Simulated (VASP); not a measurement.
# H14SO6 in VASP: further runs, part 2 of 2

VASP 6.6.1. Earlier steps stand in the parts before.

## 5. Single point, PBE

The input, INCAR:

```
ALGO = Normal
EDIFF = 1E-6
ENCUT = 520
GGA = PE
ISIF = 2
ISMEAR = -1
LASPH = True
LCHARG = False
LREAL = Auto
LWAVE = False
NBANDS = 44
NELM = 60
PREC = Accurate
SIGMA = 0.05
```

The input, KPOINTS:

```
k-points
0
Gamma
  1 1 1
```

The input, POSCAR:

```
H14SO6
1.0
    6.7824230000      0.0000000000      0.0000000000
    0.0000000000      6.7824230000      0.0000000000
    0.0000000000      0.0000000000      6.7824230000
O H S
6 14 1
Direct
    0.6788134565      0.8922917370     -0.0486994102
    0.7859285686      0.3189568094      0.6236414332
    0.4526258536      0.4655121039      0.5336146094
    0.5571165349     -0.0387029827      0.4075976978
   -0.0627946679      0.7216742453      0.6214298341
    0.6067595607      0.4058579065      0.9811095533
    0.6501216453      0.8222135364     -0.1743034901
    0.6663990140      1.0289685559     -0.0667460582
    0.6748768102      0.3046551358      0.5255643890
    0.8517604992      0.4468462082      0.5706220329
    0.3096091176      0.4186114608      0.5379788315
    0.4299938237      0.6045627057      0.4899576449
    0.6451529195     -0.0141984657      0.3071173827
    0.6417323131     -0.0264212362      0.5224091744
    0.0883902405      0.7230012047      0.6507851250
   -0.1064074004      0.7805764990      0.7374060863
    0.6841655261      0.3877375386      0.8611966549
    0.5051587021      0.4983912092      0.9592884431
   -0.0610991087      0.5502310900      0.0854709298
    0.0927544625      0.3401586719      0.2014619259
    0.1474841661      0.5394974628      0.1528952116
```

Command:

```
$ cat potpaw_PBE.64/O/POTCAR potpaw_PBE.64/H/POTCAR potpaw_PBE.64/S/POTCAR > POTCAR
$ mpirun -np 1 vasp_gam > vasp.out
```

Run time: 27 s. Hardware: 1 thread of Intel Xeon Platinum 8488C (Sapphire Rapids), shared host; peak memory 0.32 GiB.

The run converged. Its results:

```
Free energy            : -96.6667 eV
Pressure               : -0.8 GPa
Largest force          : 4.165 eV/Å
Band gap on the k mesh : 3.47 eV
```

Forces on the atoms (eV/Å):
```
O    0.366 -2.593 -0.487
O    0.693  1.182 -1.796
O   -3.004  1.004 -0.237
O   -1.806 -0.495  2.514
O    3.766 -0.983 -1.484
O    1.228 -1.202  1.105
H   -0.206  0.818  1.061
H   -0.327  1.901 -0.617
H    0.734  0.275  1.081
H   -0.833 -1.647  1.070
H    1.844  0.271 -0.085
H    0.552 -0.846 -0.013
H    1.742  0.328 -2.618
H    0.008  0.040  0.112
H   -2.495 -0.107 -0.845
H   -0.989  1.143  2.388
H   -0.149  0.122 -0.756
H   -0.999  0.765 -0.448
H    2.098  0.232  0.670
H    0.838  1.564 -0.354
S   -3.060 -1.771 -0.261
```

Stress tensor (GPa, compression positive):
```
-2.45 -2.00 -1.83
-2.00 -1.13  0.12
-1.83  0.12  1.33
```

Levels at points of the mesh, in eV from the valence-band top:
```csv
k point,band 24,band 25,band 26,band 27,band 28,band 29,band 30,band 31,band 32,band 33
"(0.00, 0.00, 0.00)",-1.30,-1.12,-0.51,-0.40,0.00,3.47,4.90,5.86,6.19,7.01
```

Caveat: the k points lie up to 0.93 Å⁻¹ apart.

## 6. Molecular dynamics, PBE

The input, INCAR:

```
SYSTEM = H14SO6
  PREC = Accurate
  ENCUT = 520
  EDIFF = 1E-5
  ISMEAR = -1
  SIGMA = 0.05
  LREAL = Auto
  LASPH = .TRUE.
  NELM = 80
  ALGO = Normal
  ISIF = 2
  LWAVE = .FALSE.
  LCHARG = .TRUE.
  GGA = PE
  NBANDS = 44
  IBRION = 0
  NSW = 40
  POTIM = 0.5
  TEBEG = 1000.0
  TEEND = 1000.0
  ISYM = 0
  NELMIN = 4
  RANDOM_SEED = 993750 0 0
  MDALGO = 1
  ANDERSEN_PROB = 0.0
```

The input, KPOINTS:

```
regular mesh
0
G
  1 1 1
  0 0 0
```

The input, POSCAR:

```
H14SO6
1.0
    6.7824230000      0.0000000000      0.0000000000
    0.0000000000      6.7824230000      0.0000000000
    0.0000000000      0.0000000000      6.7824230000
O H S
6 14 1
Direct
    0.6705486600      0.8112161500      0.0083034300
    0.8692923100      0.2090724700      0.6498137300
    0.4943637900      0.7799890700      0.5695477000
    0.4129165300      0.1101181600      0.2503477500
    0.0845825600      0.6595199500      0.6094063800
    0.6151203400      0.3477707800      0.9788081500
    0.6147764200      0.8581256300     -0.1102982900
    0.6031586400      0.6891138000      0.0105871600
    0.8113055000      0.2638197100      0.5158599600
    0.9750711100      0.3078060800      0.6788805200
    0.5063672900      0.9151726700      0.5318600500
    0.5071590900      0.7380851700      0.4286681800
    0.4196586900     -0.0085886300      0.1813881500
    0.3355584400      0.2213390500      0.1987862000
    0.2273034500      0.7163365800      0.6419837800
    0.0213872800      0.7352466700      0.7070036900
    0.7060928700      0.3903078000      1.0774096700
    0.6739615400      0.3886854500      0.8546757600
    0.1874628500      0.3550587600      0.0841035500
    0.1096401000      0.3589806700      0.3380297300
    0.0637362200      0.4615772100      0.1812646500
```

Potentials or basis: VASP PAW PBE potentials, release 64 (O, H, S).

Command:

```
$ cat potpaw_PBE.64/O/POTCAR potpaw_PBE.64/H/POTCAR potpaw_PBE.64/S/POTCAR > POTCAR
$ mpirun -np 1 vasp_gam > vasp.out
```

Wall time 5.7 min (1 thread of Intel Xeon Platinum 8488C (Sapphire Rapids), shared host); peak memory 0.35 GiB.

Step by step:
| step | potential energy change (eV) | largest force (eV/Å) | pressure (GPa) | volume (Å³) | temperature (K) |
| --- | --- | --- | --- | --- | --- |
| 1 | 0.0000 | 3.5785 | 1.12 | 312.00 | 1032 |
| 2 | -0.1714 | 3.6727 | 1.16 | 312.00 | 1097 |
| 3 | -0.2683 | 3.4423 | 1.14 | 312.00 | 1134 |
| 4 | -0.2684 | 3.4613 | 1.06 | 312.00 | 1134 |
| 5 | -0.1812 | 4.7176 | 0.92 | 312.00 | 1101 |
| 6 | -0.0646 | 6.5323 | 0.64 | 312.00 | 1058 |
| 7 | -0.0035 | 7.2626 | 0.19 | 312.00 | 1036 |
| 8 | -0.0410 | 6.4058 | -0.46 | 312.00 | 1049 |
| 9 | -0.1387 | 4.8318 | -1.20 | 312.00 | 1085 |
| 10 | -0.2215 | 4.7781 | -1.89 | 312.00 | 1116 |
| 11 | -0.2377 | 3.9921 | -2.41 | 312.00 | 1122 |
| 12 | -0.1750 | 3.9003 | -2.68 | 312.00 | 1098 |
| 13 | -0.0511 | 5.2196 | -2.68 | 312.00 | 1051 |
| 14 | 0.0982 | 5.7714 | -2.44 | 312.00 | 994 |
| 15 | 0.2297 | 5.5576 | -2.04 | 312.00 | 944 |
| 16 | 0.2993 | 4.8446 | -1.57 | 312.00 | 918 |
| 17 | 0.2779 | 4.5368 | -1.09 | 312.00 | 926 |
| 18 | 0.1722 | 4.8338 | -0.66 | 312.00 | 966 |
| 19 | 0.0254 | 4.7026 | -0.28 | 312.00 | 1021 |
| 20 | -0.1088 | 4.0294 | 0.07 | 312.00 | 1072 |
| 21 | -0.1912 | 3.6803 | 0.39 | 312.00 | 1104 |
| 22 | -0.2091 | 4.1769 | 0.67 | 312.00 | 1111 |
| 23 | -0.1815 | 5.6931 | 0.86 | 312.00 | 1101 |
| 24 | -0.1533 | 6.3131 | 0.90 | 312.00 | 1091 |
| 25 | -0.1660 | 5.7997 | 0.75 | 312.00 | 1096 |
| 26 | -0.2221 | 4.5457 | 0.42 | 312.00 | 1117 |
| 27 | -0.2868 | 4.8920 | -0.02 | 312.00 | 1141 |
| 28 | -0.3223 | 4.8967 | -0.48 | 312.00 | 1154 |
| 29 | -0.3130 | 4.1027 | -0.90 | 312.00 | 1151 |
| 30 | -0.2613 | 4.0759 | -1.22 | 312.00 | 1131 |
| 31 | -0.1805 | 3.9076 | -1.41 | 312.00 | 1100 |
| 32 | -0.0926 | 4.0364 | -1.51 | 312.00 | 1067 |
| 33 | -0.0275 | 4.2091 | -1.54 | 312.00 | 1043 |
| 34 | -0.0151 | 4.1979 | -1.54 | 312.00 | 1038 |
| 35 | -0.0668 | 4.1532 | -1.53 | 312.00 | 1058 |
| 36 | -0.1580 | 4.1112 | -1.51 | 312.00 | 1092 |
| 37 | -0.2375 | 3.9977 | -1.43 | 312.00 | 1121 |
| 38 | -0.2628 | 3.7398 | -1.27 | 312.00 | 1131 |
| 39 | -0.2264 | 3.4355 | -1.03 | 312.00 | 1117 |
| 40 | -0.1555 | 3.7229 | -0.78 | 312.00 | 1091 |

Caveat: the k points lie up to 0.93 Å⁻¹ apart.
